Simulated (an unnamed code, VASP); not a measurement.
Al3Pt2: VASP beside the unnamed code

```
CELL_PARAMETERS angstrom
4.10793 0.00000 0.00000
-2.05397 3.55758 0.00000
0.00000 0.00000 5.42136
ATOMIC_POSITIONS crystal
Al 0.97949 0.95899 0.00000
Al 0.33633 0.67265 0.64654
Al 0.66966 0.33932 0.35346
Pt 0.33434 0.66868 0.16447
Pt 0.66767 0.33534 0.83553
```

Change from the starting cell: mode 14 frozen in at -0.149 Å, strain +e along z and -e/2 along x and y +0.0467.

Alike in both runs: task single point; functional PBEsol; k mesh 12 × 12 × 8; occupations gaussian, width 0.15 eV; no spin polarisation.

|  | VASP | unnamed code |
| --- | --- | --- |
| version | VASP 6.6.1 | unnamed code |
| potentials or method | VASP PAW PBE potentials, release 64 (Al, Pt) | scalar-relativistic, plane waves, PAW |
| plane-wave cutoff (eV) | 500 | 420 |
| valence electrons in the cell | 29 | 45 |

|  | VASP | unnamed code | unnamed code less VASP |
| --- | --- | --- | --- |
| gap on the k mesh at the Fermi level (eV) | none | none | - |
| pressure (GPa) | 1.5 | 1.5 | +0.05 |
| traceless stress, the component that is largest in VASP (GPa) | -8.66 | -8.62 | +0.037 |
| rms of the force components (eV/Å) | 0.620 | 0.615 | -0.0051 |

VASP's potentials were made for PBE, not for PBEsol. Atom by atom the forces differ by 0.005 eV/Å (rms over components). A gap of «none» marks a metal or a gap that the smearing closes. VASP's potentials hold 29 valence electrons a cell and the unnamed code's 45, so a difference there can come from the potentials and not from the codes.

Neither program's run includes spin-orbit coupling.

How long it took:

- unnamed code: 20 s of wall time on 4 threads of an Arm Neoverse V2, started by `dft run input.yaml --threads 4 --pin off --max-ram 8192MiB --backend cpu --events-out ev --progress --plain --runs-dir out`.

Each run was timed once on a host shared with other jobs, which can slow it. A run may also have computed things that aren't shown. The unnamed code was a development build. These times show the scale of the cost.
